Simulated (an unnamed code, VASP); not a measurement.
**Two plane-wave programs on LaSb2Au**

Contents of POSCAR:

```
LaSb2Au
1.0
    4.4360000000      0.0000000000      0.0000000000
    0.0000000000      4.4360000000      0.0000000000
    0.0000000000      0.0000000000     10.4320000000
La Sb Au
2 4 2
Direct
    0.5000000000      0.0000000000      0.7531500000
    0.0000000000      0.5000000000      0.2468500000
    0.5000000000      0.0000000000      0.1694000000
    0.0000000000      0.5000000000      0.8306000000
    0.0000000000      0.0000000000      0.5000000000
    0.5000000000      0.5000000000      0.5000000000
    0.0000000000      0.0000000000      0.0000000000
    0.5000000000      0.5000000000      0.0000000000
```

The input INCAR.step1:

```
SYSTEM = LaSb2Au
PREC = Accurate ; ENCUT = 550
ISMEAR = -1 ; SIGMA = 0.1
LREAL = .FALSE. ; LASPH = .TRUE.
NELM = 200 ; GGA = PE
ALGO = Normal ; EDIFF = 1E-5
LWAVE = .TRUE. ; LCHARG = .FALSE.
GGA_COMPAT = .FALSE. ; IBRION = 2
ISIF = 3 ; EDIFFG = -0.005
NELMIN = 4 ; NSW = 100
LMAXMIX = 6
```

The input INCAR.step2:

```
SYSTEM = LaSb2Au
PREC = Accurate ; ENCUT = 550
EDIFF = 1E-7 ; ISMEAR = -1
SIGMA = 0.1 ; LREAL = .FALSE.
LASPH = .TRUE. ; NELM = 200
ALGO = Normal ; ISIF = 3
LWAVE = .FALSE. ; LCHARG = .FALSE.
METAGGA = R2SCAN ; LMIXTAU = .TRUE.
IBRION = 2 ; NSW = 80
EDIFFG = -0.01 ; ISTART = 1
GGA_COMPAT = .FALSE. ; NELMIN = 4
LMAXMIX = 6
```

KPOINTS

```
regular mesh
0
G
  7 7 3
  0 0 0
```

Input for the unnamed code:

```yaml
crystal:
  lattice:
    - [4.436, 0.0, 0.0]
    - [0.0, 4.436, 0.0]
    - [0.0, 0.0, 10.432]
  atoms:
    - { symbol: La, position: [0.5, 0.0, 0.75315] }
    - { symbol: La, position: [0.0, 0.5, 0.24685] }
    - { symbol: Sb, position: [0.5, 0.0, 0.1694] }
    - { symbol: Sb, position: [0.0, 0.5, 0.8306] }
    - { symbol: Sb, position: [0.0, 0.0, 0.5] }
    - { symbol: Sb, position: [0.5, 0.5, 0.5] }
    - { symbol: Au, position: [0.0, 0.0, 0.0] }
    - { symbol: Au, position: [0.5, 0.5, 0.0] }
  symmetry: { tolerance: 0.0003 }
hamiltonian:
  xc: r2scan
  pseudopotentials: { kind: paw, paw: { folder: soft_1 } }
basis:
  ecutwfc: 500
magnetization:
  spin_polarized: false
scf:
  occupations: { method: fermi_dirac, width: 0.1 }
kpoints:
  mp_grid: { grid: [7, 7, 3], shift: [0, 0, 0] }
output:
  forces: true
  stress: true
  eigenvalues: true
relax:
  max_steps: 60
  cell: {}
```

Alike in both runs: task relaxation of cell and atoms; functional r2SCAN; k mesh 7 × 7 × 3; occupations fermi-dirac, width 0.1 eV; no spin polarisation.

|  | VASP | unnamed code |
| --- | --- | --- |
| version | VASP 6.6.1 | unnamed code |
| potentials or method | VASP PAW PBE potentials, release 64 (La, Sb, Au) | PAW plane waves |
| plane-wave cutoff (eV) | 550 | 500 |
| valence electrons in the cell | 64 | 120 |

VASP gave:

```
gap on the k mesh at the Fermi level, each at its own relaxed structure (eV)  : none
relaxed volume (Å³/atom)                                                      : 26.46
relaxed length of the cell vector where the two differ most in proportion (Å) : 10.609
```

**Question.** Estimate the unnamed code's values.

**Answer.** gap on the k mesh at the Fermi level, each at its own relaxed structure (eV): none; relaxed volume (Å³/atom): 26.51; relaxed length of the cell vector where the two differ most in proportion (Å): 10.617.

VASP's potentials were made for PBE, not for r2SCAN. A gap of «none» marks a metal or a gap that the smearing closes. VASP's potentials hold 64 valence electrons a cell and the unnamed code's 120, so a difference there can come from the potentials and not from the codes.

Neither program's run includes spin-orbit coupling.

Run times:

|  | unnamed code | VASP |
| --- | --- | --- |
| wall time | 110 s | not given |
| run on | 2 threads | 1 core |
| processor | Intel Xeon Platinum 8488C (Sapphire Rapids) | AMD EPYC 9R45 (Zen 5) |
| launch command | `dft run input.yaml --threads 2 --pin off --max-ram 5632MiB --backend cpu --events-out ev --progress --plain --runs-dir out` | `mpirun -np 1 vasp_std > vasp.out` |

Each run was timed once on a host shared with other jobs, which can slow it. The unnamed code's time covers its whole relaxation, of 6 steps. The unnamed code was a development build.
